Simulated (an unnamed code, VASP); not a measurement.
One calculation of SrO, two programs

```
CELL_PARAMETERS angstrom
-0.02899 2.55795 2.55795
2.55795 -0.02899 2.55795
2.55795 2.55795 -0.02899
ATOMIC_POSITIONS crystal
Sr 0.00000 0.00000 0.00000
O 0.50000 0.50000 0.50000
```

Alike in both runs: task single point; functional PBEsol; k mesh 6 × 6 × 6; no spin polarisation.

```csv
,VASP,unnamed code
version,VASP 6.6.1,unnamed code
potentials or method,"VASP PAW PBE potentials, release 64 (Sr_sv, O)","scalar-relativistic, plane waves, PAW"
plane-wave cutoff (eV),600,600
occupations,"gaussian, width 0.01 eV",fixed
valence electrons in the cell,16,16
```

The unnamed code gave:

```
gap on the k mesh at the Fermi level (eV)                     : 3.18
least direct gap on the mesh (eV)                             : 3.27
pressure (GPa)                                                : -1.2
traceless stress, the component that is largest in VASP (GPa) : 0.60
```

Estimate VASP's values.

gap on the k mesh at the Fermi level (eV): 3.13; least direct gap on the mesh (eV): 3.23; pressure (GPa): -0.7; traceless stress, the component that is largest in VASP (GPa): 0.60.

VASP's potentials were made for PBE, not for PBEsol, and the unnamed code warns of the same on its side.

Cost of the runs:

- unnamed code: 0.98 s of wall time on 3 threads of an Intel Xeon at 2.3 GHz, started by `dft run input.yaml --threads 3 --pin off --max-ram 6144MiB --backend cpu --events-out ev --progress --plain --runs-dir out`.

Each run was timed once on a shared host, so it is rough. A run may also have computed things that aren't shown. The unnamed code was a development build. These times show the scale of the cost.
